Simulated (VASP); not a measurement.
# Si7B (Im-3m) in VASP: relaxation of cell and atoms with PBE

Aim: the relaxation of cell and atoms of Si7B with PBE.

All numbers are computed with VASP 6.6.1; they aren't measurements. Logs are shortened: lines on timing, memory, paths and dates and some standing lists are left out, and cuts for length are marked.

### Step 1. The cell of the first run

It takes space group Im-3m (No. 229, cubic). Conventional cell: a = 6.159 Å, b = 6.159 Å, c = 6.159 Å, α = 90.00°, β = 90.00°, γ = 90.00°. Si (site symmetry 4/mmm) has 12 Si at 2.67 to 3.08 Å and 2 B at 3.08 Å within 3.5 Å. Within 3.5 Å of Si (site symmetry -3m) lie 12 Si at 2.67 to 3.08 Å and 2 B at 2.67 Å. Within 3.5 Å of B (site symmetry m-3m) lie 14 Si at 2.67 to 3.08 Å.

The cell was generated, and may not be a known phase.

### Step 2. Relaxation of cell and atoms, PBE

Input file INCAR:

```
SYSTEM = Si7B
PREC = Accurate
ENCUT = 500
EDIFF = 1E-7
ISMEAR = 0
SIGMA = 0.2
LREAL = .False.
LASPH = .True.
NELM = 120
ALGO = Normal
ISIF = 3
LWAVE = .False.
LCHARG = .False.
GGA = PE
IBRION = 2
NSW = 36
EDIFFG = -0.08
GGA_COMPAT = .False.
NELMIN = 4
```

Input file KPOINTS:

```
Automatic mesh
0
Gamma
  4 4 4
  0 0 0
```

Input file POSCAR:

```
Si7B
1.0
   -3.0795805700      3.0795805700      3.0795805700
    3.0795805700     -3.0795805700      3.0795805700
    3.0795805700      3.0795805700     -3.0795805700
Si B
7 1
Direct
    0.0000000000      0.5000000000      0.5000000000
    0.5000000000      0.5000000000      0.0000000000
    0.5000000000      0.0000000000      0.5000000000
    0.0000000000      0.0000000000      0.5000000000
    0.0000000000      0.5000000000      0.0000000000
    0.5000000000      0.0000000000      0.0000000000
    0.5000000000      0.5000000000      0.5000000000
    0.0000000000      0.0000000000      0.0000000000
```

Potentials or basis: VASP PAW PBE potentials, release 64 (Si, B).

On the command line:

```console
$ cat potpaw_PBE.64/Si/POTCAR potpaw_PBE.64/B/POTCAR > POTCAR
$ mpirun -np 1 vasp_std > vasp.out
```

OUTCAR:

```text
SYSTEM = Si7B
   PREC = Accurate
   ENCUT = 500
   EDIFF = 1E-7
   ISMEAR = 0
   LREAL = .False.
   LASPH = .True.
   NELM = 120
   ISIF = 3
   GGA = PE
   IBRION = 2
   NSW = 36
   EDIFFG = -0.08
   NELMIN = 4

 ion  position               nearest neighbor table
   1  0.000  0.500  0.500-   4 2.67   5 2.67   6 2.67   7 2.67   5 2.67   4 2.67   7 2.67   6 2.67
                             2 3.08   2 3.08   3 3.08   3 3.08
   2  0.500  0.500  0.000-   4 2.67   5 2.67   6 2.67   7 2.67   7 2.67   6 2.67   5 2.67   4 2.67
                             3 3.08   1 3.08   1 3.08   3 3.08
   3  0.500  0.000  0.500-   4 2.67   5 2.67   6 2.67   7 2.67   6 2.67   7 2.67   4 2.67   5 2.67
                             2 3.08   1 3.08   1 3.08   2 3.08
   4  0.000  0.000  0.500-   1 2.67   2 2.67   3 2.67   1 2.67   3 2.67   2 2.67   5 3.08   5 3.08
                             6 3.08   6 3.08   7 3.08   7 3.08
   5  0.000  0.500  0.000-   1 2.67   2 2.67   3 2.67   1 2.67   2 2.67   3 2.67   4 3.08   4 3.08
                             6 3.08   7 3.08   6 3.08   7 3.08
   6  0.500  0.000  0.000-   1 2.67   2 2.67   3 2.67   3 2.67   2 2.67   1 2.67   4 3.08   5 3.08
                             7 3.08   4 3.08   5 3.08   7 3.08
   7  0.500  0.500  0.500-   1 2.67   2 2.67   3 2.67   2 2.67   3 2.67   1 2.67   4 3.08   5 3.08
                             6 3.08   6 3.08   5 3.08   4 3.08
   8  0.000  0.000  0.000-

  LATTYP: Found a body centered cubic cell.
 ALAT       =     6.1591611400

  Lattice vectors:

 A1 = (  -3.0795805700,   3.0795805700,   3.0795805700)
 A2 = (   3.0795805700,  -3.0795805700,   3.0795805700)
 A3 = (   3.0795805700,   3.0795805700,  -3.0795805700)

Analysis of symmetry for initial positions (statically):
=====================================================================
 Subroutine PRICEL returns:
 Original cell was already a primitive cell.

 Routine SETGRP: Setting up the symmetry group for a
 body centered cubic supercell.

 Subroutine GETGRP returns: Found 48 space group operations
 (whereof 48 operations were pure point group operations)
 out of a pool of 48 trial point group operations.

The static configuration has the point symmetry O_h .

Analysis of symmetry for dynamics (positions and initial velocities):
=====================================================================
 Subroutine PRICEL returns:
 Original cell was already a primitive cell.

 Routine SETGRP: Setting up the symmetry group for a
 body centered cubic supercell.

 Subroutine GETGRP returns: Found 48 space group operations
 (whereof 48 operations were pure point group operations)
 out of a pool of 48 trial point group operations.

The dynamic configuration has the point symmetry O_h .

 Subroutine INISYM returns: Found 48 space group operations
 (whereof 48 operations are pure point group operations),
 and found     1 'primitive' translations

----------------------------------------------------------------------------------------

                                     Primitive cell

  volume of cell :     116.8247

  direct lattice vectors                    reciprocal lattice vectors
    -3.079580570  3.079580570  3.079580570     0.000000000  0.162359772  0.162359772
     3.079580570 -3.079580570  3.079580570     0.162359772  0.000000000  0.162359772
     3.079580570  3.079580570 -3.079580570     0.162359772  0.162359772  0.000000000

  length of vectors
     5.333990013  5.333990013  5.333990013     0.229611392  0.229611392  0.229611392

  position of ions in fractional coordinates (direct lattice)
     0.000000000  0.500000000  0.500000000
     0.500000000  0.500000000  0.000000000
     0.500000000  0.000000000  0.500000000
     0.000000000  0.000000000  0.500000000
     0.000000000  0.500000000  0.000000000
     0.500000000  0.000000000  0.000000000
     0.500000000  0.500000000  0.500000000
     0.000000000  0.000000000  0.000000000

  ion indices of the primitive-cell ions
   primitive index   ion index
                 1           1
                 2           2
                 3           3
                 4           4
                 5           5
                 6           6
                 7           7
                 8           8

----------------------------------------------------------------------------------------

 KPOINTS: Automatic mesh

Automatic generation of k-mesh.
 Grid dimensions read from file:
 generate k-points for:    4    4    4

 Generating k-lattice:

  Cartesian coordinates                     Fractional coordinates (reciprocal lattice)
     0.000000000  0.040589943  0.040589943     0.250000000  0.000000000  0.000000000
     0.040589943  0.000000000  0.040589943     0.000000000  0.250000000  0.000000000
     0.040589943  0.040589943  0.000000000     0.000000000  0.000000000  0.250000000

  Length of vectors
     0.057402848  0.057402848  0.057402848

  Shift w.r.t. Gamma in fractional coordinates (k-lattice)
     0.000000000  0.000000000  0.000000000

 Subroutine IBZKPT returns following result:
 ===========================================

 Found      8 irreducible k-points:

 Following reciprocal coordinates:
            Coordinates               Weight
  0.000000  0.000000  0.000000      1.000000
  0.250000  0.000000  0.000000     12.000000
  0.500000  0.000000  0.000000      6.000000
  0.250000  0.250000  0.000000     24.000000
  0.250000  0.250000  0.250000      2.000000
 -0.250000  0.250000  0.250000      6.000000
  0.500000  0.500000  0.250000     12.000000
  0.500000  0.500000  0.500000      1.000000
   k-points           NKPTS =      8   k-points in BZ     NKDIM =      8   number of bands    NBANDS=     20
   number of dos      NEDOS =    301   number of ions     NIONS =      8
   total plane-waves  NPLWV =  64000
   dimension x,y,z NGX =    40 NGY =   40 NGZ =   40
   dimension x,y,z NGXF=    80 NGYF=   80 NGZF=   80
   ions per type =               7   1
   NGX,Y,Z   is equivalent  to a cutoff of  12.47, 12.47, 12.47 a.u.
   NGXF,Y,Z  is equivalent  to a cutoff of  24.93, 24.93, 24.93 a.u.
 SYSTEM =  Si7B
   PREC   = accura    normal or accurate (medium, high low for compatibility)
   ISTART =      0    job   : 0-new  1-cont  2-samecut
   ICHARG =      2    charge: 1-file 2-atom 10-const
   ISPIN  =      1    spin polarized calculation?
   LNONCOLLINEAR =      F non collinear calculations
   LSORBIT =      F    spin-orbit coupling
   LASPH  =      T    aspherical Exc in radial PAW
   ENCUT  =  500.0 eV  36.75 Ry    6.06 a.u.   9.73  9.73  9.73*2*pi/ulx,y,z
   NELM   =    120;   NELMIN=  4; NELMDL= -5     # of ELM steps
   EDIFF  = 0.1E-06   stopping-criterion for ELM
   LREAL  =      F    real-space projection
   EDIFFG = -.8E-01   stopping-criterion for IOM
   NSW    =     36    number of steps for IOM
   IBRION =      2    ionic relax: 0-MD 1-quasi-New 2-CG
   NFREE  =      1    steps in history (QN), initial steepest desc. (CG)
   ISIF   =      3    stress and relaxation
   ISYM   =      2    0-nonsym 1-usesym 2-fastsym
   POTIM  = 0.5000    time-step for ionic-motion
   TEBEG  =    0.0;   TEEND  =   0.0 temperature during run
   PSTRESS=    0.0 pullay stress
   NELECT =      31.0000    total number of electrons
   NUPDOWN=      -1.0000    fix difference up-down
   EMIN   =  10.00;   EMAX   =-10.00  energy-range for DOS
   EFERMI =   0.00;   METHOD = LEGACY
   ISMEAR =     0;   SIGMA  =   0.20  broadening in eV -4-tet -1-fermi 0-gaus
   EFERMI_NEDOS =   21; number of points for ismear=-14 and -15
   IALGO  =     38    algorithm
   IMIX   =      4    mixing-type and parameters
     AMIX     =   0.40;   BMIX     =  1.00
     AMIX_MAG =   1.60;   BMIX_MAG =  1.00
  volume/ion in A,a.u.               =      14.60        98.55
  Fermi-wavevector in a.u.,A,eV,Ry     =   1.052003  1.987998 15.057721  1.106711
  Thomas-Fermi vector in A             =   2.187069
   LORBIT       =      0    0 simple, 1 ext, 2 COOP (PROOUT), +10 PAW based schemes
   GGA     = PE    functional components
   LHFCALC =     F    Hartree Fock is set to
   AEXX    =    0.0000 exact exchange contribution
   IVDW    =     0    specifies the selected vdW correction
   LEPSILON=     F    determine dielectric tensor
   LRPA    =     F    only Hartree local field effects (RPA)
 conjugate gradient relaxation of ions
 non-spin polarized calculation
 Gauss-broadening in eV      SIGMA  =   0.20
  energy-cutoff  :      500.00
  volume of cell :      116.82
 maximum number of plane-waves:      3043
 NGX is ok and might be reduce to    40

--------------------------------------- Ionic step        1  -------------------------------------------

 number of electron      30.9999996 magnetization

 Free energy of the ion-electron system (eV)
  ---------------------------------------------------
  ext. energy  EPLUGINS =         0.00000000
  ---------------------------------------------------
  free energy    TOTEN  =       -38.61262689 eV

  energy without entropy =      -38.48143118  energy(sigma->0) =      -38.54702904

 E-fermi :   9.1060     XC(G=0): -10.9701

 val. band max:        9.1059746159   @ k =   0.2500   0.2500   0.0000
 cond. band min:       9.2104074071   @ k =   0.2500   0.2500   0.0000
 fundamental gap:      0.1044327912
 Fermi energy:         9.1060070547

 k-point     1 :       0.0000    0.0000    0.0000
  band No.  band energies     occupation
      1      -4.8982      2.00000
      2       2.1599      2.00000
      3       2.1599      2.00000
      4       2.3063      2.00000
      5       2.3063      2.00000
      6       2.3063      2.00000
[... 12 lines left out ...]
     19      11.8903      0.00000
     20      13.7354      0.00000

 k-point     2 :       0.2500    0.0000    0.0000
  band No.  band energies     occupation
      1      -4.4294      2.00000
      2      -0.6926      2.00000
      3       1.0052      2.00000
      4       1.0430      2.00000
      5       1.2756      2.00000
      6       1.4869      2.00000
[... 214 lines left out ...]
 POSITION                                       TOTAL-FORCE (eV/Angst)
 -----------------------------------------------------------------------------------
      0.00000      2.99014      2.99014        -0.000000     -0.000000     -0.000000
      0.00000      0.00000      2.99014         0.000000      0.000000     -0.000000
      0.00000      2.99014      0.00000        -0.000000     -0.000000      0.000000
      1.49507      1.49507      4.48522        -0.000000     -0.000000     -0.000000
      4.48522      1.49507     -1.49507         0.000000      0.000000     -0.000000
      1.49507     -1.49507      4.48522         0.000000     -0.000000     -0.000000
      1.49507      1.49507      1.49507         0.000000     -0.000000      0.000000
      0.00000     -0.00000      0.00000         0.000000     -0.000000      0.000000
 -----------------------------------------------------------------------------------
    total drift:                               -0.000000     -0.000000      0.000000

  FREE ENERGIE OF THE ION-ELECTRON SYSTEM (eV)
  ---------------------------------------------------
  free  energy   TOTEN  =       -38.7899071080 eV

  energy  without entropy=      -38.6689878290  energy(sigma->0) =      -38.72944747

--------------------------------------- Ionic step        3  -------------------------------------------

 number of electron      31.0000002 magnetization

 Free energy of the ion-electron system (eV)
  ---------------------------------------------------
  ext. energy  EPLUGINS =         0.00000000
  ---------------------------------------------------
  free energy    TOTEN  =       -38.79708833 eV

  energy without entropy =      -38.67468882  energy(sigma->0) =      -38.73588857

 E-fermi :  10.0671     XC(G=0): -11.2681

 val. band max:       10.0571438565   @ k =   0.2500   0.2500   0.0000
 cond. band min:      10.1932886014   @ k =   0.2500   0.2500   0.0000
 fundamental gap:      0.1361447449
 Fermi energy:        10.0671228766

 k-point     1 :       0.0000    0.0000    0.0000
  band No.  band energies     occupation
      1      -4.6313      2.00000
      2       2.9489      2.00000
      3       2.9489      2.00000
      4       2.9697      2.00000
      5       2.9697      2.00000
      6       2.9697      2.00000
[... 12 lines left out ...]
     19      12.6114      0.00000
     20      15.0300      0.00000

 k-point     2 :       0.2500    0.0000    0.0000
  band No.  band energies     occupation
      1      -4.1379      2.00000
      2      -0.2059      2.00000
      3       1.5799      2.00000
      4       1.6312      2.00000
      5       1.8870      2.00000
      6       2.0547      2.00000
[... 163 lines left out ...]
 VOLUME and BASIS-vectors are now :
 -----------------------------------------------------------------------------
  energy-cutoff  :      500.00
  volume of cell :      108.45
      direct lattice vectors                 reciprocal lattice vectors
    -3.004136139  3.004136139  3.004136139     0.000000000  0.166437198  0.166437198
     3.004136139 -3.004136139  3.004136139     0.166437198  0.000000000  0.166437198
     3.004136139  3.004136139 -3.004136139     0.166437198  0.166437198  0.000000000

 POSITION                                       TOTAL-FORCE (eV/Angst)
 -----------------------------------------------------------------------------------
      3.00414      0.00000      0.00000         0.000000     -0.000000      0.000000
      0.00000      0.00000      3.00414         0.000000     -0.000000      0.000000
      0.00000      3.00414      0.00000         0.000000     -0.000000      0.000000
      1.50207      1.50207     -1.50207        -0.000000     -0.000000      0.000000
      1.50207     -1.50207      1.50207        -0.000000      0.000000     -0.000000
     -1.50207      1.50207      1.50207         0.000000      0.000000     -0.000000
      1.50207      1.50207      1.50207        -0.000000      0.000000      0.000000
      0.00000     -0.00000      0.00000         0.000000     -0.000000      0.000000
 -----------------------------------------------------------------------------------
    total drift:                                0.000000      0.000000     -0.000000

  FREE ENERGIE OF THE ION-ELECTRON SYSTEM (eV)
  ---------------------------------------------------
  free  energy   TOTEN  =       -38.7970883286 eV

  energy  without entropy=      -38.6746888195  energy(sigma->0) =      -38.73588857

 reached required accuracy - stopping structural energy minimisation
```

Wall time 50 s (1 thread of Intel Xeon 8481C, shared host); peak memory 0.23 GiB.

Results:

```
Free energy                           : -38.7971 eV
Relaxed volume                        : 13.56 Å³/atom
Relaxed cell                          : a = 5.203 Å, b = 5.203 Å, c = 5.203 Å, α = 109.47°, β = 109.47°, γ = 109.47°
Space group after relaxing (to 0.1 Å) : Im-3m (No. 229)
Energy gained by relaxing             : 23.1 meV/atom
Ionic steps                           : 3
Pressure after relaxing               : 0.0 GPa
Band gap on the k mesh                : zero (an odd number of electrons rules out a gap without spin polarisation)
```

Step by step:
```
step  energy change (eV)  largest force (eV/Å)  pressure (GPa)  volume (Å³)
   1              0.0000                0.0000           -6.60       116.82
   2             -0.1773                0.0000            1.53       106.94
   3             -0.1845                0.0000            0.02       108.45
```

Final structure:
```cif
data_structure
_symmetry_space_group_name_H-M 'P 1'
_symmetry_Int_Tables_number 1
_cell_length_a 5.2033
_cell_length_b 5.2033
_cell_length_c 5.2033
_cell_angle_alpha 109.471
_cell_angle_beta 109.471
_cell_angle_gamma 109.471
_cell_volume 108.45
loop_
_atom_site_label
_atom_site_type_symbol
_atom_site_fract_x
_atom_site_fract_y
_atom_site_fract_z
_atom_site_occupancy
Si1 Si 0.00000 0.50000 0.50000 1
Si2 Si 0.50000 0.50000 0.00000 1
Si3 Si 0.50000 0.00000 0.50000 1
Si4 Si 0.00000 0.00000 0.50000 1
Si5 Si 0.00000 0.50000 0.00000 1
Si6 Si 0.50000 0.00000 0.00000 1
Si7 Si 0.50000 0.50000 0.50000 1
B1 B 0.00000 0.00000 0.00000 1
```

Caveat: the k points lie up to 0.37 Å⁻¹ apart in the final cell, too coarse for converged energies and pressures of a metal; an odd number of electrons without spin polarisation forces a metal; a magnetic or distorted state may lie lower.

The gap in the log of VASP goes by the Fermi energy; the results here count the filled bands.